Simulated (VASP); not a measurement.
A run of VASP 6.6.1 is set up as follows.

INCAR

```
SYSTEM = CuO
PREC     = Accurate       ! precision mode
ENCUT    = 520            ! plane-wave cutoff, eV
EDIFF    = 1E-6           ! SCF threshold, eV
ISMEAR   = 0              ! smearing method
SIGMA    = 0.1            ! smearing width, eV
LREAL    = .FALSE.        ! projectors in reciprocal space
LASPH    = .TRUE.         ! aspherical terms in the spheres
NELM     = 120            ! most SCF steps
ALGO     = Normal         ! electronic algorithm
ISIF     = 2              ! what is computed and relaxed
LWAVE    = .FALSE.        ! write WAVECAR
LCHARG   = .FALSE.        ! write CHGCAR
LDIPOL   = .TRUE.       
IDIPOL   = 3            
DIPOL    = 0.5 0.5 0.313
GGA      = PS             ! functional
NBANDS   = 16             ! bands
GGA_COMPAT= .FALSE.      
NELMDL   = -8
```

KPOINTS

```
Automatic mesh
0
Gamma
  20 20 1
  0.5 0.5 0
```

File POSCAR:

```
CuO
1.0
    3.1869041021     -0.0049384334      0.0000000000
   -1.5884508196      2.7666569384      0.0000000000
    0.0000000000      0.0000000000     23.9297854000
Cu O
1 1
Direct
    0.9939394338      0.9942896685      0.3134169352
    0.6608070862      0.3281918215      0.3134169352
```

Potentials or basis: VASP PAW PBE potentials, release 64 (Cu, O).

Command:

```sh
$ cat potpaw_PBE.64/Cu/POTCAR potpaw_PBE.64/O/POTCAR > POTCAR
$ mpirun -np 1 vasp_std > vasp.out
```

Question: Estimate the largest force.

Answer: 0.003 eV/Å.

Question: Estimate the band gap on the k mesh.

Answer: Zero (an odd number of electrons rules out a gap without spin polarisation).

Forces in eV/Å, atoms in the order of the input:
```
Cu   0.002  0.002  0.000
O   -0.002 -0.002  0.000
```

Caveat: the PAW data sets were made with another functional, which shifts forces and pressure a little; an odd number of electrons without spin polarisation forces a metal; a magnetic or distorted state may lie lower; semilocal functionals often make such compounds metallic where correlation or magnetic order opens a gap, which also shifts bond lengths. With open d or f shells a metallic result of PBEsol can be an artefact of self-interaction; +U or a hybrid may open a gap.

The PBEsol single point behind this (2 atoms in its input) took 25 min of wall time on one MPI rank of virtual AMD Turin. The host was shared with other jobs, which can slow a run.
